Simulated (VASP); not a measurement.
# LuFe2PdO4 (P1) in VASP: single point with PBE

Aim: the single point of LuFe2PdO4 with PBE.

All numbers are computed with VASP 6.6.1; they aren't measurements. Logs are shortened: lines on timing, memory, paths and dates and some standing lists are left out, and cuts for length are marked.

### Step 1. The cell of the first run

The typed cell holds 8 atoms: a = 3.576 Å, b = 3.721 Å, c = 8.994 Å, α = 99.25°, β = 90.96°, γ = 119.29°.

### Step 2. Single point, PBE, collinear spin, ferromagnetic start

The input, INCAR:

```
SYSTEM = LuFe2PdO4
PREC = Accurate
ENCUT = 520
EDIFF = 1E-7
ISMEAR = -1
SIGMA = 0.1
LREAL = .FALSE.
LASPH = .TRUE.
NELM = 150
ALGO = Normal
ISIF = 2
LWAVE = .FALSE.
LCHARG = .FALSE.
ISPIN = 2
MAGMOM = 0 4 4 0 0 0 0 1
LORBIT = 11
LMAXMIX = 4
GGA = PE
NELECT = 76.0
NBANDS = 52
```

The input, KPOINTS:

```
Automatic mesh
0
Gamma
  6 6 2
  0.5 0 0
```

The input, POSCAR:

```
LuFe2PdO4
1.0
    3.5760210000     -0.0178950000     -0.0347460000
   -1.8035080000      3.2539030000      0.0935980000
   -0.0747680000     -1.9477290000      8.7797760000
Lu Fe O Pd
1 2 4 1
Direct
    0.0749140000      0.0236080000      0.0014270000
    0.1830310000      0.4211880000      0.6622420000
    0.8279990000      0.5894650000      0.3396180000
    0.1166780000      0.2511130000      0.3760930000
    0.9047230000      0.7655880000      0.6348180000
    0.2519930000      0.5549420000      0.8698300000
    0.6715310000      0.3675110000      0.1194290000
    0.4873000000      0.9204040000      0.4372400000
```

Potentials or basis: VASP PAW PBE potentials, release 64 (Lu, Fe, O, Pd).

The run is started by

```console
$ cat potpaw_PBE.64/Lu/POTCAR potpaw_PBE.64/Fe/POTCAR potpaw_PBE.64/O/POTCAR potpaw_PBE.64/Pd/POTCAR > POTCAR
$ mpirun -np 1 vasp_std > vasp.out
```

OUTCAR:

```text
SYSTEM = LuFe2PdO4
   PREC = Accurate
   ENCUT = 520
   EDIFF = 1E-7
   ISMEAR = -1
   LREAL = .FALSE.
   LASPH = .TRUE.
   NELM = 150
   ISIF = 2
   ISPIN = 2
   LORBIT = 11
   GGA = PE
   NELECT = 76.0

 ion  position               nearest neighbor table
   1  0.075  0.024  0.001-   7 2.03   6 2.29   6 2.30   7 2.50   7 2.57   6 2.70
   2  0.183  0.421  0.662-   6 1.83   5 2.01   5 2.10   5 2.29   4 2.53   8 2.80   8 2.83   8 3.10

   3  0.828  0.589  0.340-   7 1.98   4 2.04   4 2.12   8 2.14   8 2.22   4 2.28   8 2.50
   4  0.117  0.251  0.376-   3 2.04   8 2.11   3 2.12   8 2.14   3 2.28   8 2.32   2 2.53
   5  0.905  0.766  0.635-   2 2.01   2 2.10   2 2.29   8 2.61   8 2.67
   6  0.252  0.555  0.870-   2 1.83   1 2.29   1 2.30   1 2.70
   7  0.672  0.368  0.119-   3 1.98   1 2.03   1 2.50   1 2.57
   8  0.487  0.920  0.437-   4 2.11   4 2.14   3 2.14   3 2.22   4 2.32   3 2.50   5 2.61   5 2.67
                             2 2.80   2 2.83   2 3.10

  LATTYP: Found a triclinic cell.
 ALAT       =     3.6901238013
 B/A-ratio  =     0.9691367455
 C/A-ratio  =     2.4371910908
 COS(alpha) =     0.0167142203
 COS(beta)  =     0.1783421022
 COS(gamma) =     0.4757679944

  Lattice vectors:

 A1 = (   1.7725130000,   3.2360080000,   0.0588520000)
 A2 = (   3.5760210000,  -0.0178950000,  -0.0347460000)
 A3 = (   0.0747680000,   1.9477290000,  -8.7797760000)

Analysis of symmetry for initial positions (statically):
=====================================================================
 Subroutine PRICEL returns:
 Original cell was already a primitive cell.

 Routine SETGRP: Setting up the symmetry group for a
 triclinic supercell.

 Subroutine GETGRP returns: Found  1 space group operations
 (whereof  1 operations were pure point group operations)
 out of a pool of  2 trial point group operations.

The static configuration has the point symmetry C_1 .

Analysis of symmetry for dynamics (positions and initial velocities):
=====================================================================
 Subroutine PRICEL returns:
 Original cell was already a primitive cell.

 Routine SETGRP: Setting up the symmetry group for a
 triclinic supercell.

 Subroutine GETGRP returns: Found  1 space group operations
 (whereof  1 operations were pure point group operations)
 out of a pool of  2 trial point group operations.
[... 168 lines left out ...]
  ext. energy  EPLUGINS =         0.00000000
  ---------------------------------------------------
  free energy    TOTEN  =       -49.75125106 eV

  energy without entropy =      -49.60322690  energy(sigma->0) =      -49.67723898

 E-fermi :   5.8157     XC(G=0): -11.4714

 val. band max:        5.8136212656   @ k =   0.0833   0.5000   0.0000
 cond. band min:       5.8177589521   @ k =   0.2500   0.5000   0.5000
 fundamental gap:      0.0041376865
 Fermi energy:         5.8156578852

 spin component 1

 k-point     1 :       0.0833    0.0000    0.0000
  band No.  band energies     occupation
      1     -52.1164      1.00000
      2     -23.0012      1.00000
      3     -22.8212      1.00000
      4     -22.6897      1.00000
      5     -14.7276      1.00000
      6     -14.3855      1.00000
[... 1261 lines left out ...]
     49      10.5191      0.00000
     50      11.2400      0.00000

 [... further k-points ...]

 spin component 2

 k-point     1 :       0.0833    0.0000    0.0000
  band No.  band energies     occupation
      1     -52.1031      1.00000
      2     -22.9891      1.00000
      3     -22.7956      1.00000
      4     -22.6654      1.00000
      5     -14.4988      1.00000
      6     -14.1250      1.00000
[... 1261 lines left out ...]
     49      11.0334      0.00000
     50      11.5352      0.00000

 [... further k-points ...]

 [bands above 50 left out]

------------------------ aborting loop because EDIFF is reached ----------------------------------------

  FORCE on cell =-STRESS in cart. coord.  units (eV):
  Direction    XX          YY          ZZ          XY          YZ          ZX
  --------------------------------------------------------------------------------------
  -------------------------------------------------------------------------------------
  Total       21.8239469     12.9270101     14.6687063      2.5041003      1.8479680      2.1688826
  in kB      341.4636123    202.2596367    229.5107054     39.1798577     28.9138273     33.9349479
  external PRESSURE =     257.7446515 kB  Pullay stress =       0.0000000 kB

 VOLUME and BASIS-vectors are now :
 -----------------------------------------------------------------------------
  energy-cutoff  :      520.00
  volume of cell :      102.40
      direct lattice vectors                 reciprocal lattice vectors
     3.576021000 -0.017895000 -0.034746000     0.280770280  0.154564616  0.036680049
    -1.803508000  3.253903000  0.093598000     0.002195216  0.306583030  0.068031894
    -0.074768000 -1.947729000  8.779776000     0.001087747 -0.002656680  0.113318020

 POSITION                                       TOTAL-FORCE (eV/Angst)
 -----------------------------------------------------------------------------------
      0.22521      0.07270      0.01214        -1.278256     -0.683107     -1.120722
     -0.15461      0.07736      5.84740         0.359797      0.011782     -2.249093
      1.87244      1.24176      3.00817        -0.986329     -1.846507     -2.006091
     -0.06376      0.08248      3.32146         0.382337     -0.329229     -0.980722
      1.80710      1.23851      5.61378        -0.311272      0.015676      0.873187
     -0.16475      0.10702      7.68010         0.113520      0.019492      3.822297
      1.72967      0.95121      1.05963         1.237843      0.610601     -1.219823
      0.04995      2.13456      3.90809         0.482361      2.201292      2.880968
 -----------------------------------------------------------------------------------
    total drift:                               -0.000489     -0.000608      0.000094

  FREE ENERGIE OF THE ION-ELECTRON SYSTEM (eV)
  ---------------------------------------------------
  free  energy   TOTEN  =       -49.7512510576 eV

  energy  without entropy=      -49.6032269001  energy(sigma->0) =      -49.67723898

 total charge

# of ion       s       p       d       f       tot
--------------------------------------------------
    1        2.229   6.098   0.864  14.120  23.311
    2        0.346   0.430   6.173   0.000   6.949
    3        0.419   0.517   6.390   0.000   7.326
    4        1.583   3.410   0.000   0.000   4.993
    5        1.575   3.371   0.000   0.000   4.946
    6        1.560   3.486   0.000   0.000   5.046
    7        1.564   3.489   0.000   0.000   5.053
    8        0.526   0.551   8.875   0.000   9.952
--------------------------------------------------
tot          9.801  21.352  22.303  14.120  67.576

 magnetization (x)

# of ion       s       p       d       f       tot
--------------------------------------------------
    1        0.007   0.003   0.031   0.004   0.045
    2        0.025   0.046   3.353   0.000   3.423
    3        0.015   0.027   3.095   0.000   3.137
    4        0.012   0.188   0.000   0.000   0.199
    5        0.015   0.220   0.000   0.000   0.235
    6        0.007   0.064   0.000   0.000   0.071
    7        0.006   0.044   0.000   0.000   0.050
    8       -0.020  -0.002   0.528   0.000   0.506
--------------------------------------------------
tot          0.066   0.589   7.006   0.004   7.666
```

OSZICAR:

```text
N       E                     dE             d eps       ncg     rms          rms(c)
DAV:   1     0.783857184946E+03    0.78386E+03   -0.31579E+04 10992   0.395E+03
DAV:   2     0.928554095744E+02   -0.69100E+03   -0.62690E+03  8684   0.705E+02
DAV:   3    -0.462953856896E+02   -0.13915E+03   -0.12924E+03  7892   0.210E+02
[... 20 lines left out ...]
DAV:  24    -0.497512487392E+02   -0.16570E-04   -0.89850E-05 10908   0.867E-02    0.368E-02
DAV:  25    -0.497512510466E+02   -0.23074E-05   -0.29779E-05 10920   0.363E-02    0.308E-02
DAV:  26    -0.497512508722E+02    0.17443E-06   -0.26358E-06 10972   0.165E-02    0.258E-02
DAV:  27    -0.497512509662E+02   -0.94051E-07   -0.41254E-06 11216   0.206E-02    0.158E-02
DAV:  28    -0.497512511420E+02   -0.17579E-06   -0.18409E-06 10992   0.124E-02    0.737E-03
DAV:  29    -0.497512510576E+02    0.84399E-07   -0.34002E-07  6900   0.943E-03
   1 F= -.49751251E+02 E0= -.49677239E+02  d E =-.148024E+00  mag=     7.9468
```

stdout:

```text
POSCAR found type information on POSCAR LuFeO Pd
 POSCAR found :  4 types and       8 ions
 scaLAPACK will be used
 LDA part: xc-table for (Slater+PW92), standard interpolation
 POSCAR, INCAR and KPOINTS ok, starting setup
 FFT: planning ... GRIDC
 FFT: planning ... GRID_SOFT
 FFT: planning ... GRID
 WAVECAR not read
 entering main loop
 the old and the new charge density differ
 old charge density:    75.00000 new   76.00000
    0.340E+01
```

Wall time 12 min (1 thread of Intel Xeon Platinum 8488C (Sapphire Rapids), shared host); peak memory 0.49 GiB.

Results:

* Free energy: -49.7513 eV
* Largest force: 3.824 eV/Å
* Net moment: 7.95 μB per cell
* Site moments: Lu +0.04; Fe +3.42, +3.14; O +0.20, +0.23, +0.07, +0.05; Pd +0.51 μB
* Valence electrons inside the program's atomic spheres: Lu 23.31; Fe 6.95, 7.33; O 4.99, 4.95, 5.05 (each value once); Pd 9.95

Forces in eV/Å, atoms in the order of the input:
```
Lu  -1.278 -0.683 -1.121
Fe   0.360  0.012 -2.249
Fe  -0.986 -1.847 -2.006
O    0.382 -0.329 -0.981
O   -0.311  0.016  0.873
O    0.114  0.019  3.822
O    1.238  0.611 -1.220
Pd   0.482  2.201  2.881
```

Caveat: the cell carries a net charge on a neutralising background, which shifts energy and pressure; the cell is charged against a uniform background, so pressure and absolute levels hang on convention; spin-orbit coupling is left out, which moves the levels of the heavy elements; semilocal functionals often make such compounds metallic where correlation or magnetic order opens a gap, which also shifts bond lengths; the run started ferromagnetic, and an antiferromagnetic order may lie lower in energy; forces of over 1 eV/Å act on the atoms, so gaps and moduli don't describe the material at rest.
